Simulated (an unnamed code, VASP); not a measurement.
## Fe2Pt: VASP beside the unnamed code

File INCAR:

```
SYSTEM = Fe2Pt
ALGO = Normal
EDIFF = 1E-6
EDIFFG = -0.05
ENCUT = 600
GGA = PE
IBRION = 2
ISIF = 3
ISMEAR = 0
ISPIN = 2
LASPH = .TRUE.
LCHARG = .FALSE.
LMAXMIX = 4
LORBIT = 11
LREAL = .FALSE.
LWAVE = .FALSE.
MAGMOM = 2.92 2.92 0.3
NELM = 150
NSW = 100
PREC = Accurate
SIGMA = 0.1
```

The input KPOINTS:

```
k-points
0
G
  12 12 4
  0 0 0
```

The input POSCAR:

```
Fe2Pt
1.0
    2.6175999160      0.0000000000      0.0000000000
   -1.3087999580      2.2669080242      0.0000000000
    0.0000000000      0.0000000000      6.2768510000
Fe Pt
2 1
Direct
    0.3333333300      0.6666666700      0.6445400000
    0.6666666700      0.3333333300      0.3554600000
    0.0000000000      0.0000000000      0.0000000000
```

Input for the unnamed code:

```yaml
crystal:
  lattice:
    - [2.617599916, 0.0, 0.0]
    - [-1.308799958, 2.2669080242, 0.0]
    - [0.0, 0.0, 6.276851]
  atoms:
    - { symbol: Fe, position: [0.33333333, 0.66666667, 0.64454], spin: 2.92 }
    - { symbol: Fe, position: [0.66666667, 0.33333333, 0.35546], spin: 2.92 }
    - { symbol: Pt, position: [0.0, 0.0, 0.0], spin: 0.3 }
basis:
  ecutwfc: 420
kpoints:
  mp_grid: { grid: [12, 12, 4] }
hamiltonian:
  xc: pbe
scf:
  occupations: { method: gaussian, width: 0.1 }
output:
  forces: true
  stress: true
  eigenvalues: true
  populations: true
magnetization:
  spin_polarized: true
relax:
  adjacent_minimum: "off"
  f_tol: 0.05
  max_steps: 80
  cell: { stress_tol: 0.5 }
```

Alike in both runs: task relaxation of cell and atoms; functional PBE; k mesh 12 × 12 × 4; occupations gaussian, width 0.1 eV; collinear spin.

|  | VASP | unnamed code |
| --- | --- | --- |
| version | VASP 6.6.1 | unnamed code |
| potentials or method | VASP PAW PBE potentials, release 64 (Fe, Pt) | scalar-relativistic, plane waves, PAW |
| plane-wave cutoff (eV) | 600 | 420 |
| valence electrons in the cell | 26 | 50 |

```csv
,VASP,unnamed code,unnamed code less VASP
"gap on the k mesh at the Fermi level, each at its own relaxed structure (eV)",none,none,-
net moment per atom (μB),1.97,1.98,+0.007
size of the moment on the site where the two differ most (μB),0.30,0.33,+0.036
relaxed volume (Å³/atom),13.60,13.61,+0.004
relaxed length of the cell vector where the two differ most in proportion (Å),6.179,6.185,+0.0064
```

Site moments also hang on the region over which each program counts them. A gap of «none» marks a metal or a gap that the smearing closes. VASP's potentials hold 26 valence electrons a cell and the unnamed code's 50, so a difference there can come from the potentials and not from the codes.

Neither program's run includes spin-orbit coupling.

Run times:

|  | VASP | unnamed code |
| --- | --- | --- |
| wall time | not given | 36 s |
| run on | 1 core | 2 threads |
| processor | Intel Xeon Platinum 8259CL (Skylake/Cascade Lake) | Intel Xeon Platinum 8488C (Sapphire Rapids) |
| launch command | `mpirun -np 1 vasp_std > vasp.out` | `dft run input.yaml --threads 2 --pin off --max-ram 5120MiB --backend cpu --events-out ev --progress --plain --runs-dir out` |

Each time is that of a single run on a host shared with other jobs, which can slow it. The unnamed code's time covers its whole relaxation, of 6 steps. The unnamed code was a development build. These times show the scale of the cost.
